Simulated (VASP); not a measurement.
# Cd (P6/mmm) in VASP: a series of runs

Cd is run at these levels: r2SCAN; tasks: single point.

Everything below comes from runs of VASP 6.6.1. Logs are shortened: lines on timing, memory, paths and dates and some standing lists are left out, and cuts for length are marked.

**1. The cell of the first run**

The structure is hexagonal, space group P6/mmm (No. 191). The conventional cell has a = 5.050 Å, b = 5.050 Å, c = 3.038 Å, α = 90.00°, β = 90.00°, γ = 120.00°. Within 4.0 Å of Cd (site symmetry 6/mmm) lie 14 Cd at 3.04 to 3.29 Å. Cd (site symmetry -6m2) has 11 Cd at 2.92 to 3.29 Å within 3.8 Å.

This isn't the form of Cd at room conditions, which is hcp.

**2. Single point, r2SCAN**

POSCAR

```
Cd
1.0
    5.0504384388      0.0000000000      0.0000000000
   -2.5252192194      4.3738079883      0.0000000000
    0.0000000000      0.0000000000      3.0383264534
Cd
3
Direct
    1.0000000000      1.0000000000      0.0000000000
    0.3333333333      0.6666666667      0.5000000000
    0.6666666667      0.3333333333      0.5000000000
```

INCAR.step1

```
PREC     = Accurate       # precision mode
ENCUT    = 520            # plane-wave cutoff, eV
ISMEAR   = -1             # smearing method
SIGMA    = 0.1            # smearing width, eV
LREAL    = False          # projectors in reciprocal space
LASPH    = True           # aspherical terms in the spheres
NELM     = 60             # most SCF steps
NBANDS   = 25             # bands
GGA      = PE             # functional
ALGO     = Normal         # electronic algorithm
EDIFF    = 1E-4           # SCF threshold, eV
LWAVE    = True           # write WAVECAR
LCHARG   = False          # write CHGCAR
```

INCAR.step2

```
PREC     = Accurate       # precision mode
ENCUT    = 520            # plane-wave cutoff, eV
EDIFF    = 1E-6           # SCF threshold, eV
ISMEAR   = -1             # smearing method
SIGMA    = 0.1            # smearing width, eV
LREAL    = False          # projectors in reciprocal space
LASPH    = True           # aspherical terms in the spheres
NELM     = 60             # most SCF steps
ALGO     = Normal         # electronic algorithm
ISIF     = 2              # what is computed and relaxed
LWAVE    = False          # write WAVECAR
LCHARG   = False          # write CHGCAR
METAGGA  = R2SCAN         # meta-GGA
LMIXTAU  = True         
NBANDS   = 25             # bands
ISTART   = 1
```

KPOINTS

```
regular mesh
0
Gamma
  7 7 10
```

Potentials or basis: VASP PAW PBE potentials, release 64 (Cd).

Run with:

```sh
> cat potpaw_PBE.64/Cd/POTCAR > POTCAR
> cp INCAR.step1 INCAR
> mpirun -np 1 vasp_std > vasp.out
> cp INCAR.step2 INCAR
> mpirun -np 1 vasp_std > vasp.out
```

OUTCAR:

```text
PREC = Accurate
   ENCUT = 520
   EDIFF = 1E-6
   ISMEAR = -1
   LREAL = False
   LASPH = True
   NELM = 60
   ISIF = 2
   METAGGA = R2SCAN
   ISTART = 1

 ion  position               nearest neighbor table
   1  0.000  0.000  0.000-   2 3.29   3 3.29   2 3.29   3 3.29   3 3.29   3 3.29   2 3.29   2 3.29
                             3 3.29   3 3.29   2 3.29   2 3.29
   2  0.333  0.667  0.500-   3 2.92   3 2.92   3 2.92   1 3.29   1 3.29   1 3.29   1 3.29   1 3.29
                             1 3.29
   3  0.667  0.333  0.500-   2 2.92   2 2.92   2 2.92   1 3.29   1 3.29   1 3.29   1 3.29   1 3.29
                             1 3.29

  LATTYP: Found a hexagonal cell.
 ALAT       =     5.0504384388
 C/A-ratio  =     0.6015965723

  Lattice vectors:

 A1 = (   5.0504384388,   0.0000000000,   0.0000000000)
 A2 = (  -2.5252192194,   4.3738079883,   0.0000000000)
 A3 = (   0.0000000000,   0.0000000000,   3.0383264534)

Analysis of symmetry for initial positions (statically):
=====================================================================
 Subroutine PRICEL returns:
 Original cell was already a primitive cell.

 Routine SETGRP: Setting up the symmetry group for a
 hexagonal supercell.

 Subroutine GETGRP returns: Found 24 space group operations
 (whereof 24 operations were pure point group operations)
 out of a pool of 24 trial point group operations.

The static configuration has the point symmetry D_6h.

Analysis of symmetry for dynamics (positions and initial velocities):
=====================================================================
 Subroutine PRICEL returns:
 Original cell was already a primitive cell.

 Routine SETGRP: Setting up the symmetry group for a
 hexagonal supercell.

 Subroutine GETGRP returns: Found 24 space group operations
 (whereof 24 operations were pure point group operations)
 out of a pool of 24 trial point group operations.

The dynamic configuration has the point symmetry D_6h.

 Subroutine INISYM returns: Found 24 space group operations
 (whereof 24 operations are pure point group operations),
 and found     1 'primitive' translations

----------------------------------------------------------------------------------------

                                     Primitive cell

  volume of cell :      67.1156

  direct lattice vectors                    reciprocal lattice vectors
     5.050438439  0.000000000  0.000000000     0.198002611  0.114316861  0.000000000
    -2.525219219  4.373807988  0.000000000     0.000000000  0.228633722  0.000000000
     0.000000000  0.000000000  3.038326453     0.000000000  0.000000000  0.329128557

  length of vectors
     5.050438439  5.050438439  3.038326453     0.228633722  0.228633722  0.329128557

  position of ions in fractional coordinates (direct lattice)
     0.000000000  0.000000000  0.000000000
     0.333333333  0.666666667  0.500000000
     0.666666667  0.333333333  0.500000000

  ion indices of the primitive-cell ions
   primitive index   ion index
                 1           1
                 2           2
                 3           3

----------------------------------------------------------------------------------------

 KPOINTS: regular mesh

Automatic generation of k-mesh.
 Grid dimensions read from file:
 generate k-points for:    7    7   10

 Generating k-lattice:

  Cartesian coordinates                     Fractional coordinates (reciprocal lattice)
     0.028286087  0.016330980  0.000000000     0.142857143  0.000000000  0.000000000
     0.000000000  0.032661960  0.000000000     0.000000000  0.142857143  0.000000000
     0.000000000  0.000000000  0.032912856     0.000000000  0.000000000  0.100000000

  Length of vectors
     0.032661960  0.032661960  0.032912856

  Shift w.r.t. Gamma in fractional coordinates (k-lattice)
     0.000000000  0.000000000  0.000000000

 Subroutine IBZKPT returns following result:
 ===========================================

 Found     48 irreducible k-points:

 Following reciprocal coordinates:
            Coordinates               Weight
  0.000000  0.000000  0.000000      1.000000
  0.142857 -0.000000  0.000000      6.000000
  0.285714 -0.000000  0.000000      6.000000
  0.428571 -0.000000  0.000000      6.000000
  0.142857  0.142857  0.000000      6.000000
  0.285714  0.142857  0.000000     12.000000
[... 16 lines left out ...]
  0.428571  0.142857  0.200000     12.000000
  0.285714  0.285714  0.200000     12.000000
 [... further k-points ...]
   k-points           NKPTS =     48   k-points in BZ     NKDIM =     48   number of bands    NBANDS=     25
   number of dos      NEDOS =    301   number of ions     NIONS =      3
   total plane-waves  NPLWV =  38400
   dimension x,y,z NGX =    40 NGY =   40 NGZ =   24
   dimension x,y,z NGXF=    80 NGYF=   80 NGZF=   48
   ions per type =               3
   NGX,Y,Z   is equivalent  to a cutoff of  13.17, 13.17, 13.13 a.u.
   NGXF,Y,Z  is equivalent  to a cutoff of  26.33, 26.33, 26.26 a.u.
 SYSTEM =  unknown system
   PREC   = accura    normal or accurate (medium, high low for compatibility)
   ISTART =      1    job   : 0-new  1-cont  2-samecut
   ICHARG =      0    charge: 1-file 2-atom 10-const
   ISPIN  =      1    spin polarized calculation?
   LNONCOLLINEAR =      F non collinear calculations
   LSORBIT =      F    spin-orbit coupling
   LASPH  =      T    aspherical Exc in radial PAW
   ENCUT  =  520.0 eV  38.22 Ry    6.18 a.u.   9.39  9.39  5.65*2*pi/ulx,y,z
   NELM   =     60;   NELMIN=  2; NELMDL=  0     # of ELM steps
   EDIFF  = 0.1E-05   stopping-criterion for ELM
   LREAL  =      F    real-space projection
   EDIFFG = 0.1E-04   stopping-criterion for IOM
   NSW    =      0    number of steps for IOM
   IBRION =     -1    ionic relax: 0-MD 1-quasi-New 2-CG
   NFREE  =      0    steps in history (QN), initial steepest desc. (CG)
   ISIF   =      2    stress and relaxation
   ISYM   =      2    0-nonsym 1-usesym 2-fastsym
   POTIM  = 0.5000    time-step for ionic-motion
   TEBEG  =    0.0;   TEEND  =   0.0 temperature during run
   PSTRESS=    0.0 pullay stress
   NELECT =      36.0000    total number of electrons
   NUPDOWN=      -1.0000    fix difference up-down
   EMIN   =  10.00;   EMAX   =-10.00  energy-range for DOS
   EFERMI =   0.00;   METHOD = LEGACY
   ISMEAR =    -1;   SIGMA  =   0.10  broadening in eV -4-tet -1-fermi 0-gaus
   EFERMI_NEDOS =   21; number of points for ismear=-14 and -15
   IALGO  =     38    algorithm
   IMIX   =      4    mixing-type and parameters
     AMIX     =   0.40;   BMIX     =  1.00
     AMIX_MAG =   1.60;   BMIX_MAG =  1.00
  volume/ion in A,a.u.               =      22.37       150.97
  Fermi-wavevector in a.u.,A,eV,Ry     =   1.330152  2.513623 24.072845  1.769304
  Thomas-Fermi vector in A             =   2.459260
   LORBIT       =      0    0 simple, 1 ext, 2 COOP (PROOUT), +10 PAW based schemes
   METAGGA = R2SCAN    functional components
   LHFCALC =     F    Hartree Fock is set to
   AEXX    =    0.0000 exact exchange contribution
   IVDW    =     0    specifies the selected vdW correction
   LEPSILON=     F    determine dielectric tensor
   LRPA    =     F    only Hartree local field effects (RPA)
 non-spin polarized calculation
  energy-cutoff  :      520.00
  volume of cell :       67.12
 maximum number of plane-waves:      1824
 NGX is ok and might be reduce to    40

 number of electron      35.9999993 magnetization

 Free energy of the ion-electron system (eV)
  ---------------------------------------------------
  ext. energy  EPLUGINS =         0.00000000
  ---------------------------------------------------
  free energy    TOTEN  =       -60.05435149 eV

  energy without entropy =      -60.02155147  energy(sigma->0) =      -60.03795148

 E-fermi :   2.7071     XC(G=0): -11.6158

 val. band max:        2.5940883063   @ k =   0.2857   0.1429   0.4000
 cond. band min:       2.7185276844   @ k =   0.2857   0.2857   0.5000
 fundamental gap:      0.1244393781
 Fermi energy:         2.7070759791

 k-point     1 :       0.0000    0.0000    0.0000
  band No.  band energies     occupation
      1      -7.5993      2.00000
      2      -7.0610      2.00000
      3      -7.0221      2.00000
      4      -6.8900      2.00000
      5      -6.8900      2.00000
      6      -6.7347      2.00000
[... 17 lines left out ...]
     24      15.2991      0.00000
     25      18.5661      0.00000

 k-point     2 :       0.1429   -0.0000    0.0000
  band No.  band energies     occupation
      1      -7.5652      2.00000
      2      -7.1191      2.00000
      3      -7.0654      2.00000
      4      -7.0127      2.00000
      5      -7.0023      2.00000
      6      -6.7802      2.00000
[... 17 lines left out ...]
     24      15.3629      0.00000
     25      16.9437      0.00000

 k-point     3 :       0.2857   -0.0000    0.0000
  band No.  band energies     occupation
      1      -7.4768      2.00000
      2      -7.3171      2.00000
      3      -7.1399      2.00000
      4      -7.1256      2.00000
      5      -7.0654      2.00000
      6      -6.8269      2.00000
[... 17 lines left out ...]
     24      14.0907      0.00000
     25      14.2973      0.00000

 k-point     4 :       0.4286   -0.0000    0.0000
  band No.  band energies     occupation
      1      -7.4545      2.00000
      2      -7.3617      2.00000
      3      -7.2348      2.00000
      4      -7.1741      2.00000
      5      -7.0986      2.00000
      6      -6.8657      2.00000
[... 17 lines left out ...]
     24      11.9401      0.00000
     25      13.2464      0.00000

 k-point     5 :       0.1429    0.1429    0.0000
  band No.  band energies     occupation
      1      -7.5047      2.00000
      2      -7.2449      2.00000
      3      -7.1567      2.00000
      4      -7.0815      2.00000
      5      -7.0581      2.00000
      6      -6.8552      2.00000
[... 17 lines left out ...]
     24      14.0604      0.00000
     25      15.5041      0.00000

 k-point     6 :       0.2857    0.1429    0.0000
  band No.  band energies     occupation
      1      -7.4161      2.00000
      2      -7.3926      2.00000
      3      -7.2318      2.00000
      4      -7.1523      2.00000
      5      -7.0969      2.00000
      6      -6.9405      2.00000
[... 17 lines left out ...]
     24      12.7859      0.00000
     25      14.4945      0.00000
[... 393 lines left out ...]
 k-point    21 :       0.1429    0.1429    0.2000
  band No.  band energies     occupation
      1      -7.3027      2.00000
      2      -7.1695      2.00000
      3      -7.1694      2.00000
      4      -6.9709      2.00000
      5      -6.8926      2.00000
      6      -6.8428      2.00000
[... 17 lines left out ...]
     24      12.1503      0.00000
     25      12.2952      0.00000

 k-point    22 :       0.2857    0.1429    0.2000
  band No.  band energies     occupation
      1      -7.3391      2.00000
      2      -7.1886      2.00000
      3      -7.1559      2.00000
      4      -7.0064      2.00000
      5      -6.9001      2.00000
      6      -6.8187      2.00000
[... 17 lines left out ...]
     24      11.6281      0.00000
     25      11.8880      0.00000

 k-point    23 :       0.4286    0.1429    0.2000
  band No.  band energies     occupation
      1      -7.3617      2.00000
      2      -7.1911      2.00000
      3      -7.1367      2.00000
      4      -7.0165      2.00000
      5      -6.8987      2.00000
      6      -6.8658      2.00000
[... 17 lines left out ...]
     24      11.1546      0.00000
     25      12.7261      0.00000

 k-point    24 :       0.2857    0.2857    0.2000
  band No.  band energies     occupation
      1      -7.3706      2.00000
      2      -7.1658      2.00000
      3      -7.1449      2.00000
      4      -7.0242      2.00000
      5      -6.8982      2.00000
      6      -6.8757      2.00000
[... 17 lines left out ...]
     24      10.0350      0.00000
     25      13.4128      0.00000

 [... further k-points ...]

------------------------ aborting loop because EDIFF is reached ----------------------------------------

  FORCE on cell =-STRESS in cart. coord.  units (eV):
  Direction    XX          YY          ZZ          XY          YZ          ZX
  --------------------------------------------------------------------------------------
  -------------------------------------------------------------------------------------
  Total        0.1335818      0.1335818      0.1191538     -0.0000000      0.0000000      0.0000000
  in kB        3.1888538      3.1888538      2.8444288     -0.0000000      0.0000000      0.0000000
  external PRESSURE =       3.0740455 kB  Pullay stress =       0.0000000 kB

 VOLUME and BASIS-vectors are now :
 -----------------------------------------------------------------------------
  energy-cutoff  :      520.00
  volume of cell :       67.12
      direct lattice vectors                 reciprocal lattice vectors
     5.050438439  0.000000000  0.000000000     0.198002611  0.114316861  0.000000000
    -2.525219219  4.373807988  0.000000000     0.000000000  0.228633722  0.000000000
     0.000000000  0.000000000  3.038326453     0.000000000  0.000000000  0.329128557

 POSITION                                       TOTAL-FORCE (eV/Angst)
 -----------------------------------------------------------------------------------
      0.00000      0.00000      0.00000         0.000000      0.000000     -0.000000
     -0.00000      2.91587      1.51916        -0.000000      0.000000     -0.000000
      2.52522      1.45794      1.51916         0.000000     -0.000000      0.000000
 -----------------------------------------------------------------------------------
    total drift:                                0.000000     -0.000000      0.000000

  FREE ENERGIE OF THE ION-ELECTRON SYSTEM (eV)
  ---------------------------------------------------
  free  energy   TOTEN  =       -60.0543514886 eV

  energy  without entropy=      -60.0215514688  energy(sigma->0) =      -60.03795148
```

It took 3.7 min on 1 thread of Intel Xeon Platinum 8488C (Sapphire Rapids), shared host; peak memory 0.23 GiB.

What came out:

```
Free energy            : -60.0544 eV
Pressure               : 0.3 GPa
Band gap on the k mesh : zero (bands 18 and 19 overlap by 4.67 eV)
```

Caveat: the PAW data sets were made with another functional, which shifts forces and pressure a little.

**3. Single point, r2SCAN (19.69 Å³/atom)**

This run uses another cell than the first one, of 19.69 Å³/atom.

POSCAR

```
Cd
1.0
    4.8397542045      0.0000000000      0.0000000000
   -2.4198771023      4.1913500892      0.0000000000
    0.0000000000      0.0000000000      2.9115795402
Cd
3
Direct
    1.0000000000      1.0000000000      0.0000000000
    0.3333333333      0.6666666667      0.5000000000
    0.6666666667      0.3333333333      0.5000000000
```

INCAR.step1

```
SYSTEM = Cd
  PREC = Accurate
  ENCUT = 520
  ISMEAR = -1
  SIGMA = 0.1
  LREAL = .False.
  LASPH = .True.
  NELM = 100
  NBANDS = 25
  GGA = PE
  ALGO = Normal
  EDIFF = 1E-4
  LWAVE = .True.
  LCHARG = .False.
```

INCAR.step2

```
SYSTEM = Cd
  PREC = Accurate
  ENCUT = 520
  EDIFF = 1E-6
  ISMEAR = -1
  SIGMA = 0.1
  LREAL = .False.
  LASPH = .True.
  NELM = 100
  ALGO = Normal
  ISIF = 2
  LWAVE = .False.
  LCHARG = .True.
  METAGGA = R2SCAN
  LMIXTAU = .True.
  LELF = .True.
  LVHAR = .True.
  NBANDS = 25
  ISTART = 1
```

KPOINTS

```
Automatic mesh
0
Gamma
  8 8 12
  0 0 0
```

Potentials or basis: VASP PAW PBE potentials, release 64 (Cd).

Run with:

```sh
> cat potpaw_PBE.64/Cd/POTCAR > POTCAR
> cp INCAR.step1 INCAR
> mpirun -np 1 vasp_std > vasp.out
> cp INCAR.step2 INCAR
> mpirun -np 1 vasp_std > vasp.out
```

It took 2.7 min on 1 thread of Intel Xeon Platinum 8488C (Sapphire Rapids), shared host; peak memory 0.22 GiB.

Results (log left out):

```
Free energy            : -59.8313 eV
Pressure               : 9.4 GPa
Band gap on the k mesh : zero (bands 18 and 19 overlap by 4.62 eV)
```

Stress tensor (GPa, compression positive):
```
9.67 0.00 0.00
0.00 9.67 0.00
0.00 0.00 8.98
```

Levels at points of the mesh, in eV from the Fermi level:
```
           k point  band 16  band 17  band 18  band 19  band 20  band 21
(0.00, 0.00, 0.00)    -9.07     0.64     0.64     0.65     0.66     0.66
(0.50, 0.00, 0.00)    -7.36    -7.25    -2.92    -0.93     7.79     7.80
(0.00, 0.00, 0.50)    -4.31    -4.26     3.68     3.88     3.88     4.31
(0.50, 0.00, 0.50)    -2.79    -2.14    -1.32    -0.84     2.45     2.69
```

Caveat: the cell stands under pressure; the PAW data sets were made with another functional, which shifts forces and pressure a little.

(Continued in part 2 of 2.)

The gap in the log of VASP goes by the Fermi energy; the results here count the filled bands.